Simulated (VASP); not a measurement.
# BP (F-43m) in VASP: a series of runs, part 2 of 2

VASP 6.6.1.

## Step 3: Single point, PBE (11.41 Å³/atom)

This run uses another cell than the first one, of 11.41 Å³/atom.

Contents of INCAR:

```
PREC     = Accurate       # precision mode
ENCUT    = 500            # plane-wave cutoff, eV
EDIFF    = 1E-6           # SCF threshold, eV
ISMEAR   = 0              # smearing method
SIGMA    = 0.02           # smearing width, eV
LREAL    = F              # projectors in reciprocal space
LASPH    = T              # aspherical terms in the spheres
NELM     = 120            # most SCF steps
ALGO     = Normal         # electronic algorithm
ISIF     = 2              # what is computed and relaxed
LWAVE    = F              # write WAVECAR
LCHARG   = F              # write CHGCAR
GGA      = PE             # functional
NBANDS   = 11             # bands
GGA_COMPAT= F
```

Contents of KPOINTS:

```
Automatic mesh
0
Gamma
  14 14 14
```

Contents of POSCAR:

```
BP
1.0
    0.0000000000      2.2511660761      2.2511660761
    2.2511660761      0.0000000000      2.2511660761
    2.2511660761      2.2511660761      0.0000000000
B P
1 1
Direct
    0.0000000000      0.0000000000      0.0000000000
    0.2500000000      0.2500000000      0.2500000000
```

Potentials or basis: VASP PAW PBE potentials, release 64 (B, P).

The run is started by

```
$ cat potpaw_PBE.64/B/POTCAR potpaw_PBE.64/P/POTCAR > POTCAR
$ mpirun -np 1 vasp_std > vasp.out
```

OUTCAR:

```text
PREC = Accurate
   ENCUT = 500
   EDIFF = 1E-6
   ISMEAR = 0
   LREAL = F
   LASPH = T
   NELM = 120
   ISIF = 2
   GGA = PE

 ion  position               nearest neighbor table
   1  0.000  0.000  0.000-   2 1.95   2 1.95   2 1.95   2 1.95
   2  0.250  0.250  0.250-   1 1.95   1 1.95   1 1.95   1 1.95

  LATTYP: Found a face centered cubic cell.
 ALAT       =     4.5023321522

  Lattice vectors:

 A1 = (   0.0000000000,   2.2511660761,   2.2511660761)
[... 522 lines left out ...]
------------------------ aborting loop because EDIFF is reached ----------------------------------------

  FORCE on cell =-STRESS in cart. coord.  units (eV):
  Direction    XX          YY          ZZ          XY          YZ          ZX
  --------------------------------------------------------------------------------------
  -------------------------------------------------------------------------------------
  Total        0.7104901      0.7104901      0.7104901      0.0000000      0.0000000      0.0000000
  in kB       49.8902914     49.8902914     49.8902914      0.0000000      0.0000000      0.0000000
  external PRESSURE =      49.8902914 kB  Pullay stress =       0.0000000 kB

 VOLUME and BASIS-vectors are now :
 -----------------------------------------------------------------------------
  energy-cutoff  :      500.00
  volume of cell :       22.82
      direct lattice vectors                 reciprocal lattice vectors
     0.000000000  2.251166076  2.251166076    -0.222107114  0.222107114  0.222107114
     2.251166076  0.000000000  2.251166076     0.222107114 -0.222107114  0.222107114
     2.251166076  2.251166076  0.000000000     0.222107114  0.222107114 -0.222107114

 POSITION                                       TOTAL-FORCE (eV/Angst)
 -----------------------------------------------------------------------------------
      0.00000      0.00000      0.00000         0.000000      0.000000     -0.000000
      1.12558      1.12558      1.12558        -0.000000     -0.000000      0.000000
 -----------------------------------------------------------------------------------
    total drift:                                0.000000      0.000000      0.000000

  FREE ENERGIE OF THE ION-ELECTRON SYSTEM (eV)
  ---------------------------------------------------
  free  energy   TOTEN  =       -12.9203129378 eV

  energy  without entropy=      -12.9203129378  energy(sigma->0) =      -12.92031294
```

OSZICAR:

```text
N       E                     dE             d eps       ncg     rms          rms(c)
DAV:   1     0.996399574100E+01    0.99640E+01   -0.39781E+03  2296   0.642E+02
DAV:   2    -0.130124043305E+02   -0.22976E+02   -0.21591E+02  3096   0.109E+02
DAV:   3    -0.136765095004E+02   -0.66411E+00   -0.66228E+00  2868   0.161E+01
DAV:   4    -0.136791434819E+02   -0.26340E-02   -0.26336E-02  2606   0.119E+00
DAV:   5    -0.136791562967E+02   -0.12815E-04   -0.12815E-04  2827   0.837E-02    0.746E+00
DAV:   6    -0.130260988975E+02    0.65306E+00   -0.14562E+00  2597   0.529E+00    0.402E+00
DAV:   7    -0.129278601057E+02    0.98239E-01   -0.25711E-01  2865   0.252E+00    0.136E+00
DAV:   8    -0.129197900347E+02    0.80701E-02   -0.27520E-02  2678   0.952E-01    0.201E-01
DAV:   9    -0.129201079518E+02   -0.31792E-03   -0.70757E-04  2674   0.182E-01    0.131E-01
DAV:  10    -0.129203014695E+02   -0.19352E-03   -0.24438E-04  2583   0.983E-02    0.290E-02
DAV:  11    -0.129203120114E+02   -0.10542E-04   -0.11530E-05  2895   0.224E-02    0.353E-02
DAV:  12    -0.129203129378E+02   -0.92639E-06   -0.46473E-06  2588   0.106E-02
   1 F= -.12920313E+02 E0= -.12920313E+02  d E =-.275019E-22
```

It took 12 s on 1 thread of Intel Xeon (Emerald Rapids), shared host; peak memory 0.15 GiB.

What came out:

| Property | Result |
| --- | --- |
| Free energy | -12.9203 eV |
| Pressure | 5.0 GPa |
| Band gap on the k mesh | 1.20 eV (least direct gap 3.44 eV) |

Caveat: the cell stands under pressure.

## Step 4: Single point, PBE

This run uses another cell than the first one, of 11.76 Å³/atom.

Contents of INCAR:

```
SYSTEM = BP
PREC = Accurate ; ENCUT = 500
EDIFF = 1E-6 ; ISMEAR = 0
SIGMA = 0.02 ; LREAL = .FALSE.
LASPH = .TRUE. ; NELM = 120
ALGO = Normal ; ISIF = 2
LWAVE = .FALSE. ; LCHARG = .FALSE.
GGA = PE ; NBANDS = 11
GGA_COMPAT = .FALSE.
```

Contents of KPOINTS:

```
regular mesh
0
G
  14 14 14
  0 0 0
```

Contents of POSCAR:

```
BP
1.0
    0.0000000000      2.2741387451      2.2741387451
    2.2741387451      0.0000000000      2.2741387451
    2.2741387451      2.2741387451      0.0000000000
B P
1 1
Direct
    0.0000000000      0.0000000000      0.0000000000
    0.2500000000      0.2500000000      0.2500000000
```

The run is started by

```
$ cat potpaw_PBE.64/B/POTCAR potpaw_PBE.64/P/POTCAR > POTCAR
$ mpirun -np 1 vasp_std > vasp.out
```

Wall time 16 s (1 thread of Intel Xeon (Emerald Rapids), shared host); peak memory 0.15 GiB.

The run converged. Its results:

* Free energy: -12.9309 eV
* Pressure: -0.2 GPa
* Band gap on the k mesh: 1.25 eV (least direct gap 3.39 eV)

Levels at points of the mesh, in eV from the valence-band top:
```tsv
k point	band 2	band 3	band 4	band 5	band 6	band 7
(0.00, 0.00, 0.00)	0.00	0.00	0.00	3.39	3.39	3.39
(0.50, 0.00, 0.00)	-8.98	-1.75	-1.75	3.74	4.71	4.71
(0.50, 0.50, 0.00)	-8.55	-4.09	-4.09	1.35	1.67	12.06
```

## Step 5: Single point, PBE (12.11 Å³/atom)

This run uses another cell than the first one, of 12.11 Å³/atom.

Contents of INCAR:

```
PREC     = Accurate       # precision mode
ENCUT    = 500            # plane-wave cutoff, eV
EDIFF    = 1E-6           # SCF threshold, eV
ISMEAR   = 0              # smearing method
SIGMA    = 0.02           # smearing width, eV
LREAL    = False          # projectors in reciprocal space
LASPH    = True           # aspherical terms in the spheres
NELM     = 120            # most SCF steps
ALGO     = Normal         # electronic algorithm
ISIF     = 2              # what is computed and relaxed
LWAVE    = False          # write WAVECAR
LCHARG   = True           # write CHGCAR
GGA      = PE             # functional
LELF     = True           # ELF
LVHAR    = True         
NBANDS   = 11             # bands
GGA_COMPAT= False
```

Contents of KPOINTS:

```
regular mesh
0
Gamma
  14 14 14
```

Contents of POSCAR:

```
BP
1.0
    0.0000000000      2.2966564348      2.2966564348
    2.2966564348      0.0000000000      2.2966564348
    2.2966564348      2.2966564348      0.0000000000
B P
1 1
Direct
    0.0000000000      0.0000000000      0.0000000000
    0.2500000000      0.2500000000      0.2500000000
```

The run is started by

```
$ cat potpaw_PBE.64/B/POTCAR potpaw_PBE.64/P/POTCAR > POTCAR
$ mpirun -np 1 vasp_std > vasp.out
```

Run time: 9.6 s. Hardware: 1 thread of Intel Xeon (Emerald Rapids), shared host; peak memory 0.15 GiB.

It converged, with:

```
Free energy            : -12.9201 eV
Pressure               : -4.7 GPa
Band gap on the k mesh : 1.29 eV (least direct gap 3.35 eV)
```

Levels at points of the mesh, in eV from the valence-band top:
```
           k point  band 1  band 2  band 3  band 4  band 5  band 6  band 7  band 8  band 9
(0.00, 0.00, 0.00)  -15.14    0.00    0.00    0.00    3.35    3.35    3.35    6.83   11.27
(0.50, 0.00, 0.00)  -11.95   -8.78   -1.71   -1.71    3.57    4.69    4.69   10.00   14.39
(0.50, 0.50, 0.00)  -10.48   -8.40   -3.98   -3.98    1.40    1.69   11.79   11.79   14.80
```

Caveat: the cell stands under tension. A k mesh can miss the band edges.

## Step 6: Summary

```csv
cell,gap on the mesh (eV),pressure (GPa)
"a = 3.150 Å, angles 60.0°, 2 atoms",1.15,11.0
"a = 3.184 Å, angles 60.0°, 2 atoms",1.20,5.0
"a = 3.216 Å, angles 60.0°, 2 atoms",1.25,-0.2
"a = 3.248 Å, angles 60.0°, 2 atoms",1.29,-4.7
```

Alike in all rows: task single point; level PBE; potentials or basis VASP PAW PBE potentials, release 64 (B, P); no spin polarisation; k mesh 14 × 14 × 14; cutoff (eV) 500; smearing gaussian 0.02 eV.

Caveats: the cell stands under pressure (at least some runs); the cell stands under tension (at least some runs).

Total energies depend on the potentials used, so only differences within one code and one set of settings carry meaning.
